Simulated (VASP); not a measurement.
# MoS2 (P6_3/mmc) in VASP: notebook

MoS2 is run at these levels: PBE; tasks: relaxation of cell and atoms, single point.

Everything below comes from runs of VASP 6.6.1. Logs are shortened: lines on timing, memory, paths and dates and some standing lists are left out, and cuts for length are marked.

## Step 1: The cell of the first run

The structure is hexagonal, space group P6_3/mmc (No. 194). The conventional cell has a = 2.939 Å, b = 2.939 Å, c = 10.695 Å, α = 90.00°, β = 90.00°, γ = 120.00°. Within 3.0 Å of Mo (site symmetry -6m2) lie 6 S at 2.29 Å and 6 Mo at 2.94 Å. S (site symmetry 3m) has 3 Mo at 2.29 Å and 10 S at 2.84 to 3.07 Å within 3.1 Å.

## Step 2: Relaxation of cell and atoms, PBE, target pressure 50 GPa, at which the enthalpy is minimised

The input, INCAR:

```
PREC     = Accurate       # precision mode
ENCUT    = 600            # plane-wave cutoff, eV
EDIFF    = 1E-7           # SCF threshold, eV
ISMEAR   = 0              # smearing method
SIGMA    = 0.1            # smearing width, eV
LREAL    = F              # projectors in reciprocal space
LASPH    = T              # aspherical terms in the spheres
NELM     = 80             # most SCF steps
ALGO     = Normal         # electronic algorithm
ISIF     = 3              # what is computed and relaxed
LWAVE    = F              # write WAVECAR
LCHARG   = F              # write CHGCAR
GGA      = PE             # functional
IBRION   = 2              # ionic algorithm
NSW      = 70             # ionic steps
EDIFFG   = -0.008         # ionic threshold
PSTRESS  = 500.0
```

The input, KPOINTS:

```
regular mesh
0
Gamma
  12 12 4
```

The input, POSCAR:

```
MoS2
1.0
    2.9392704039      0.0000000000      0.0000000000
   -1.4696352019      2.5454828383      0.0000000000
    0.0000000000      0.0000000000     10.6945142213
Mo S
2 4
Direct
    0.6666666667      0.3333333333      0.2500000000
    0.3333333333      0.6666666667      0.7500000000
    0.6666666667      0.3333333333      0.6064545630
    0.3333333333      0.6666666667      0.3935454370
    0.6666666667      0.3333333333      0.8935454370
    0.3333333333      0.6666666667      0.1064545630
```

Potentials or basis: VASP PAW PBE potentials, release 64 (Mo_sv, S).

On the command line:

```bash
$ cat potpaw_PBE.64/Mo_sv/POTCAR potpaw_PBE.64/S/POTCAR > POTCAR
$ mpirun -np 1 vasp_std > vasp.out
```

OUTCAR:

```text
PREC = Accurate
   ENCUT = 600
   EDIFF = 1E-7
   ISMEAR = 0
   LREAL = F
   LASPH = T
   NELM = 80
   ISIF = 3
   GGA = PE
   IBRION = 2
   NSW = 70
   EDIFFG = -0.008
   PSTRESS = 500.0

 ion  position               nearest neighbor table
   1  0.667  0.333  0.250-   4 2.29   6 2.29   4 2.29   6 2.29   4 2.29   6 2.29
   2  0.333  0.667  0.750-   3 2.29   5 2.29   3 2.29   5 2.29   3 2.29   5 2.29
   3  0.667  0.333  0.606-   2 2.29   2 2.29   2 2.29
   4  0.333  0.667  0.394-   1 2.29   1 2.29   1 2.29
   5  0.667  0.333  0.894-   2 2.29   2 2.29   2 2.29
   6  0.333  0.667  0.106-   1 2.29   1 2.29   1 2.29

  LATTYP: Found a hexagonal cell.
 ALAT       =     2.9392704039
 C/A-ratio  =     3.6384928066

  Lattice vectors:

 A1 = (   2.9392704039,   0.0000000000,   0.0000000000)
 A2 = (  -1.4696352019,   2.5454828383,   0.0000000000)
 A3 = (   0.0000000000,   0.0000000000,  10.6945142213)

Analysis of symmetry for initial positions (statically):
=====================================================================
 Subroutine PRICEL returns:
 Original cell was already a primitive cell.

 Routine SETGRP: Setting up the symmetry group for a
 hexagonal supercell.

 Subroutine GETGRP returns: Found 24 space group operations
 (whereof 12 operations were pure point group operations)
 out of a pool of 24 trial point group operations.

The static configuration has the point symmetry D_3d.
 The point group associated with its full space group is D_6h.

Analysis of symmetry for dynamics (positions and initial velocities):
=====================================================================
 Subroutine PRICEL returns:
 Original cell was already a primitive cell.

 Routine SETGRP: Setting up the symmetry group for a
 hexagonal supercell.

 Subroutine GETGRP returns: Found 24 space group operations
 (whereof 12 operations were pure point group operations)
 out of a pool of 24 trial point group operations.

The dynamic configuration has the point symmetry D_3d.
 The point group associated with its full space group is D_6h.

 Subroutine INISYM returns: Found 24 space group operations
 (whereof 12 operations are pure point group operations),
 and found     1 'primitive' translations

----------------------------------------------------------------------------------------

                                     Primitive cell

  volume of cell :      80.0149

  direct lattice vectors                    reciprocal lattice vectors
     2.939270404  0.000000000  0.000000000     0.340220484  0.196426388  0.000000000
    -1.469635202  2.545482838  0.000000000     0.000000000  0.392852776  0.000000000
     0.000000000  0.000000000 10.694514221     0.000000000  0.000000000  0.093505883

  length of vectors
     2.939270404  2.939270404 10.694514221     0.392852776  0.392852776  0.093505883

  position of ions in fractional coordinates (direct lattice)
     0.666666667  0.333333333  0.250000000
     0.333333333  0.666666667  0.750000000
     0.666666667  0.333333333  0.606454563
     0.333333333  0.666666667  0.393545437
     0.666666667  0.333333333  0.893545437
     0.333333333  0.666666667  0.106454563

  ion indices of the primitive-cell ions
   primitive index   ion index
                 1           1
                 2           2
                 3           3
                 4           4
                 5           5
                 6           6

----------------------------------------------------------------------------------------

 KPOINTS: regular mesh

Automatic generation of k-mesh.
 Grid dimensions read from file:
 generate k-points for:   12   12    4

 Generating k-lattice:

  Cartesian coordinates                     Fractional coordinates (reciprocal lattice)
     0.028351707  0.016368866  0.000000000     0.083333333 -0.000000000  0.000000000
     0.000000000  0.032737731  0.000000000     0.000000000  0.083333333  0.000000000
     0.000000000  0.000000000  0.023376471     0.000000000  0.000000000  0.250000000

  Length of vectors
     0.032737731  0.032737731  0.023376471

  Shift w.r.t. Gamma in fractional coordinates (k-lattice)
     0.000000000  0.000000000  0.000000000

 Subroutine IBZKPT returns following result:
 ===========================================

 Found     57 irreducible k-points:

 Following reciprocal coordinates:
            Coordinates               Weight
  0.000000  0.000000  0.000000      1.000000
  0.083333  0.000000  0.000000      6.000000
  0.166667  0.000000  0.000000      6.000000
  0.250000 -0.000000  0.000000      6.000000
  0.333333  0.000000  0.000000      6.000000
  0.416667  0.000000  0.000000      6.000000
[... 16 lines left out ...]
  0.250000 -0.000000  0.250000     12.000000
  0.333333  0.000000  0.250000     12.000000
 [... further k-points ...]
   k-points           NKPTS =     57   k-points in BZ     NKDIM =     57   number of bands    NBANDS=     31
   number of dos      NEDOS =    301   number of ions     NIONS =      6
   total plane-waves  NPLWV =  51840
   dimension x,y,z NGX =    24 NGY =   24 NGZ =   90
   dimension x,y,z NGXF=    48 NGYF=   48 NGZF=  180
   ions per type =               2   4
   NGX,Y,Z   is equivalent  to a cutoff of  13.57, 13.57, 13.99 a.u.
   NGXF,Y,Z  is equivalent  to a cutoff of  27.15, 27.15, 27.98 a.u.
 SYSTEM =  unknown system
   PREC   = accura    normal or accurate (medium, high low for compatibility)
   ISTART =      0    job   : 0-new  1-cont  2-samecut
   ICHARG =      2    charge: 1-file 2-atom 10-const
   ISPIN  =      1    spin polarized calculation?
   LNONCOLLINEAR =      F non collinear calculations
   LSORBIT =      F    spin-orbit coupling
   LASPH  =      T    aspherical Exc in radial PAW
   ENCUT  =  600.0 eV  44.10 Ry    6.64 a.u.   5.87  5.87 21.36*2*pi/ulx,y,z
   NELM   =     80;   NELMIN=  2; NELMDL= -5     # of ELM steps
   EDIFF  = 0.1E-06   stopping-criterion for ELM
   LREAL  =      F    real-space projection
   EDIFFG = -.8E-02   stopping-criterion for IOM
   NSW    =     70    number of steps for IOM
   IBRION =      2    ionic relax: 0-MD 1-quasi-New 2-CG
   NFREE  =      1    steps in history (QN), initial steepest desc. (CG)
   ISIF   =      3    stress and relaxation
   ISYM   =      2    0-nonsym 1-usesym 2-fastsym
   POTIM  = 0.5000    time-step for ionic-motion
   TEBEG  =    0.0;   TEEND  =   0.0 temperature during run
   PSTRESS=  500.0 pullay stress
   NELECT =      52.0000    total number of electrons
   NUPDOWN=      -1.0000    fix difference up-down
   EMIN   =  10.00;   EMAX   =-10.00  energy-range for DOS
   EFERMI =   0.00;   METHOD = LEGACY
   ISMEAR =     0;   SIGMA  =   0.10  broadening in eV -4-tet -1-fermi 0-gaus
   EFERMI_NEDOS =   21; number of points for ismear=-14 and -15
   IALGO  =     38    algorithm
   IMIX   =      4    mixing-type and parameters
     AMIX     =   0.40;   BMIX     =  1.00
     AMIX_MAG =   1.60;   BMIX_MAG =  1.00
  volume/ion in A,a.u.               =      13.34        89.99
  Fermi-wavevector in a.u.,A,eV,Ry     =   1.418031  2.679690 27.358752  2.010812
  Thomas-Fermi vector in A             =   2.539199
   LORBIT       =      0    0 simple, 1 ext, 2 COOP (PROOUT), +10 PAW based schemes
   GGA     = PE    functional components
   LHFCALC =     F    Hartree Fock is set to
   AEXX    =    0.0000 exact exchange contribution
   IVDW    =     0    specifies the selected vdW correction
   LEPSILON=     F    determine dielectric tensor
   LRPA    =     F    only Hartree local field effects (RPA)
 conjugate gradient relaxation of ions
 non-spin polarized calculation
 Gauss-broadening in eV      SIGMA  =   0.10
  energy-cutoff  :      600.00
  volume of cell :       80.01
 maximum number of plane-waves:      2696
 NGX is ok and might be reduce to    24

--------------------------------------- Ionic step        1  -------------------------------------------

 number of electron      52.0000000 magnetization

 Free energy of the ion-electron system (eV)
  ---------------------------------------------------
  ext. energy  EPLUGINS =         0.00000000
  ---------------------------------------------------
  free energy    TOTEN  =       -40.69524921 eV

  energy without entropy =      -40.69435495  energy(sigma->0) =      -40.69480208

------------------------ aborting loop because EDIFF is reached ----------------------------------------

  FORCE on cell =-STRESS in cart. coord.  units (eV):
  Direction    XX          YY          ZZ          XY          YZ          ZX
  --------------------------------------------------------------------------------------
  -------------------------------------------------------------------------------------
  Total       23.8864889     23.8864889     25.9413061      0.0000000     -0.0000000      0.0000000
  in kB      478.2909037    478.2909037    519.4355186      0.0000000     -0.0000000      0.0000000
  external PRESSURE =      -7.9942247 kB  Pullay stress =     500.0000000 kB
[... 105 lines left out ...]
  FREE ENERGIE OF THE ION-ELECTRON SYSTEM (eV)
  ---------------------------------------------------
  free  energy   TOTEN  =       -40.6788594906 eV

  energy  without entropy=      -40.6778769448  energy(sigma->0) =      -40.67836822

  enthalpy is  TOTEN    =       -15.8845122396 eV   P V=       24.7943472510

[... ionic steps 4 to 7 ...]

--------------------------------------- Ionic step        8  -------------------------------------------

 number of electron      51.9999999 magnetization

------------------------ aborting loop because EDIFF is reached ----------------------------------------

  FORCE on cell =-STRESS in cart. coord.  units (eV):
  Direction    XX          YY          ZZ          XY          YZ          ZX
  --------------------------------------------------------------------------------------
  -------------------------------------------------------------------------------------
  Total       24.1905432     24.1905432     24.1670973      0.0000000      0.0000000      0.0000000
  in kB      501.1805613    501.1805612    500.6948089      0.0000000      0.0000000      0.0000000
  external PRESSURE =       1.0186438 kB  Pullay stress =     500.0000000 kB
[... 69 lines left out ...]
  enthalpy is  TOTEN    =       -15.9444772872 eV   P V=       24.1533146155

--------------------------------------- Ionic step       10  -------------------------------------------

 number of electron      51.9999999 magnetization

 Free energy of the ion-electron system (eV)
  ---------------------------------------------------
  ext. energy  EPLUGINS =         0.00000000
  ---------------------------------------------------
  free energy    TOTEN  =       -40.08348107 eV

  energy without entropy =      -40.08160196  energy(sigma->0) =      -40.08254152

 E-fermi :  12.7284     XC(G=0): -12.7843

 val. band max:       12.6334588043   @ k =   0.0833   0.0000   0.0000
 cond. band min:      12.8026910647   @ k =   0.3333   0.2500   0.0000
 fundamental gap:      0.1692322604
 Fermi energy:        12.7284128186

 k-point     1 :       0.0000    0.0000    0.0000
  band No.  band energies     occupation
      1     -48.8790      2.00000
      2     -48.8789      2.00000
      3     -23.2604      2.00000
      4     -23.2575      2.00000
      5     -22.6326      2.00000
      6     -22.6326      2.00000
[... 805 lines left out ...]
     30      14.8403      0.00000
     31      15.6801      0.00000

 [... further k-points ...]
[... 5 lines left out ...]
  --------------------------------------------------------------------------------------
  -------------------------------------------------------------------------------------
  Total       24.1638612     24.1638611     24.1200530      0.0000000      0.0000000      0.0000000
  in kB      500.5155748    500.5155747    499.6081596      0.0000000      0.0000000      0.0000000
  external PRESSURE =       0.2131030 kB  Pullay stress =     500.0000000 kB
[... 21 lines left out ...]
  FREE ENERGIE OF THE ION-ELECTRON SYSTEM (eV)
  ---------------------------------------------------
  free  energy   TOTEN  =       -40.0834810745 eV

  energy  without entropy=      -40.0816019575  energy(sigma->0) =      -40.08254152

  enthalpy is  TOTEN    =       -15.9445108096 eV   P V=       24.1389702649

 reached required accuracy - stopping structural energy minimisation
```

Run time: 20 min. Hardware: 1 thread of Intel Xeon 6975P-C (Granite Rapids), shared host; peak memory 0.32 GiB.

What came out:

```
Free energy                                                : -40.0835 eV
Relaxed volume                                             : 12.89 Å³/atom
Relaxed cell                                               : a = 2.910 Å, b = 2.910 Å, c = 10.547 Å, α = 90.00°, β = 90.00°, γ = 120.00°
Space group after relaxing (to 0.1 Å)                      : P6_3/mmc (No. 194)
Energy change on relaxing (the run minimises the enthalpy) : +102.0 meV/atom
Ionic steps                                                : 10
Pressure after relaxing                                    : 50.0 GPa
Band gap on the k mesh                                     : zero (bands 26 and 27 overlap by 0.72 eV)
```

Step by step:
| step | energy change (eV) | largest force (eV/Å) | pressure (GPa) | volume (Å³) |
| --- | --- | --- | --- | --- |
| 1 | 0.0000 | 1.4727 | 49.20 | 80.01 |
| 2 | 0.1030 | 0.5174 | 41.23 | 79.24 |
| 3 | 0.0164 | 0.0160 | 43.20 | 79.45 |
| 4 | 1.7688 | 0.2861 | 63.33 | 74.05 |
| 5 | 0.6404 | 0.1017 | 50.75 | 77.29 |
| 6 | 0.6179 | 0.0112 | 50.14 | 77.33 |
| 7 | 0.6170 | 0.0034 | 50.09 | 77.33 |
| 8 | 0.6172 | 0.0055 | 50.10 | 77.33 |
| 9 | 0.5975 | 0.0115 | 49.80 | 77.40 |
| 10 | 0.6118 | 0.0007 | 50.02 | 77.35 |

Final structure:
```yaml
crystal:
  lattice:
    - [2.91011, 0.00000, 0.00000]
    - [-1.45505, 2.52023, 0.00000]
    - [0.00000, 0.00000, 10.54654]
  atoms:
    - { symbol: Mo, position: [0.66667, 0.33333, 0.25000] }
    - { symbol: Mo, position: [0.33333, 0.66667, 0.75000] }
    - { symbol: S, position: [0.66667, 0.33333, 0.59958] }
    - { symbol: S, position: [0.33333, 0.66667, 0.40042] }
    - { symbol: S, position: [0.66667, 0.33333, 0.90042] }
    - { symbol: S, position: [0.33333, 0.66667, 0.09958] }
```

Levels at points of the mesh, in eV from the Fermi level:
```csv
k point,band 22,band 23,band 24,band 25,band 26,band 27,band 28,band 29,band 30,band 31
"(0.00, 0.00, 0.00)",-2.37,-2.00,-2.00,0.20,0.50,1.77,1.77,2.19,2.19,2.36
"(0.50, 0.00, 0.00)",-3.03,-2.51,-2.18,-1.89,-1.00,1.90,2.27,2.44,2.53,2.83
"(0.00, 0.00, 0.50)",-2.19,-2.19,-2.19,0.41,0.41,1.99,1.99,1.99,1.99,2.64
"(0.50, 0.00, 0.50)",-3.69,-2.00,-2.00,-1.78,-1.78,2.28,2.28,2.60,2.60,3.57
```

Caveat: the cell is relaxed towards a set pressure, so the run minimises the enthalpy, not the energy.

## Step 3: Single point, PBE

This run uses another cell than the first one, of 22.23 Å³/atom.

The input, INCAR:

```
SYSTEM = MoS2
  PREC = Accurate
  ENCUT = 520
  EDIFF = 1E-6
  ISMEAR = 0
  SIGMA = 0.02
  LREAL = .FALSE.
  LASPH = .TRUE.
  NELM = 80
  ALGO = Normal
  ISIF = 2
  LWAVE = .FALSE.
  LCHARG = .FALSE.
  GGA = PE
  NBANDS = 35
```

The input, KPOINTS:

```
regular mesh
0
G
  12 12 2
  0 0 0
```

The input, POSCAR:

```
MoS2
1.0
    3.2487701435      0.0000000000      0.0000000000
   -1.6243850718      2.8135174753      0.0000000000
    0.0000000000      0.0000000000     14.5907987836
Mo S
2 4
Direct
    0.6666666667      0.3333333333      0.2500000000
    0.3333333333      0.6666666667      0.7500000000
    0.6666666667      0.3333333333      0.6442982713
    0.3333333333      0.6666666667      0.3557017287
    0.6666666667      0.3333333333      0.8557017287
    0.3333333333      0.6666666667      0.1442982713
```

Potentials or basis: VASP PAW PBE potentials, release 64 (Mo_sv, S).

On the command line:

```bash
$ cat potpaw_PBE.64/Mo_sv/POTCAR potpaw_PBE.64/S/POTCAR > POTCAR
$ mpirun -np 1 vasp_std > vasp.out
```

Wall time 64 s (1 thread of Intel Xeon 6975P-C (Granite Rapids), shared host); peak memory 0.31 GiB.

The run converged. Its results:

| Quantity | Value |
| --- | --- |
| Free energy | -43.6461 eV |
| Pressure | -2.9 GPa |
| Largest force | 0.011 eV/Å |
| Band gap on the k mesh | 1.01 eV (least direct gap 1.46 eV) |

Forces in eV/Å, atoms in the order of the input:
```
Mo   0.000  0.000  0.000
Mo   0.000  0.000  0.000
S    0.000  0.000  0.011
S    0.000  0.000 -0.011
S    0.000  0.000 -0.011
S    0.000  0.000  0.011
```

Stress tensor (GPa, compression positive):
```
-4.24  0.00  0.00
 0.00 -4.24  0.00
 0.00  0.00 -0.13
```

Levels at points of the mesh, in eV from the valence-band top:
```
           k point  band 24  band 25  band 26  band 27  band 28  band 29
(0.00, 0.00, 0.00)    -1.63    -0.39     0.00     2.21     2.21     2.21
(0.50, 0.00, 0.00)    -1.54    -0.99    -0.98     1.61     1.62     2.10
(0.00, 0.00, 0.50)    -1.97    -0.16    -0.16     2.21     2.21     2.21
(0.50, 0.00, 0.50)    -1.55    -0.99    -0.99     1.62     1.62     2.13
```

Caveat: this functional lacks dispersion, which binds layers or chains, so the pressure and a relaxed spacing across them are unreliable. A k mesh can miss the band edges.

## Step 4: Single point, PBE (biaxial strain in the a-b plane: +4.0 %, then relaxed in part)

The input, INCAR:

```
SYSTEM = MoS2
PREC = Accurate ; ENCUT = 520
EDIFF = 1E-6 ; ISMEAR = 0
SIGMA = 0.02 ; LREAL = .FALSE.
LASPH = .TRUE. ; NELM = 100
ALGO = Normal ; ISIF = 2
LWAVE = .FALSE. ; LCHARG = .TRUE.
GGA = PE ; LELF = .TRUE.
LVHAR = .TRUE. ; NBANDS = 35
```

KPOINTS is that of step 3.

The input, POSCAR:

```
MoS2
1.0
    3.3124715189      0.0000000000      0.0000000000
   -1.6562357594      2.8686844847      0.0000000000
    0.0000000000      0.0000000000     14.4421240349
Mo S
2 4
Direct
    0.6666666667      0.3333333333      0.2500000000
    0.3333333333      0.6666666667      0.7500000000
    0.6666666667      0.3333333333      0.6445197080
    0.3333333333      0.6666666667      0.3554802920
    0.6666666667      0.3333333333      0.8554802920
    0.3333333333      0.6666666667      0.1445197080
```

On the command line:

```bash
$ cat potpaw_PBE.64/Mo_sv/POTCAR potpaw_PBE.64/S/POTCAR > POTCAR
$ mpirun -np 1 vasp_std > vasp.out
```

It took 88 s on 1 thread of Intel Xeon 6975P-C (Granite Rapids), shared host; peak memory 0.34 GiB.

The run converged. Its results:

* Free energy: -43.4486 eV
* Pressure: -5.3 GPa
* Largest force: 0.010 eV/Å
* Band gap on the k mesh: 0.62 eV (least direct gap 1.29 eV)

Forces on the atoms (eV/Å):
```
Mo   0.000  0.000  0.000
Mo   0.000  0.000  0.000
S    0.000  0.000  0.010
S    0.000  0.000 -0.010
S    0.000  0.000 -0.010
S    0.000  0.000  0.010
```

Stress tensor (GPa, compression positive):
```
-7.86  0.00  0.00
 0.00 -7.86  0.00
 0.00  0.00 -0.13
```

Levels at points of the mesh, in eV from the valence-band top:
```
           k point  band 22  band 23  band 24  band 25  band 26  band 27  band 28  band 29  band 30  band 31
(0.00, 0.00, 0.00)    -2.29    -2.22    -1.56    -0.37     0.00     1.92     1.92     1.92     1.92     2.25
(0.50, 0.00, 0.00)    -2.08    -1.87    -1.85    -1.11    -1.08     1.26     1.27     1.72     1.75     3.00
(0.00, 0.00, 0.50)    -2.30    -1.92    -1.92    -0.15    -0.15     1.92     1.92     1.92     1.92     2.25
(0.50, 0.00, 0.50)    -2.09    -1.86    -1.86    -1.09    -1.09     1.26     1.26     1.73     1.73     3.13
```

Caveat: the cell differs from its parent crystal (biaxial strain in the a-b plane: +4.0 %, then relaxed in part); the stress differs along the axes, from -8 to -0 GPa; this functional lacks dispersion, which binds layers or chains, so the pressure and a relaxed spacing across them are unreliable.

(Part 1 of 2 ends here.)

The gap in the log of VASP goes by the Fermi energy; the results here count the filled bands.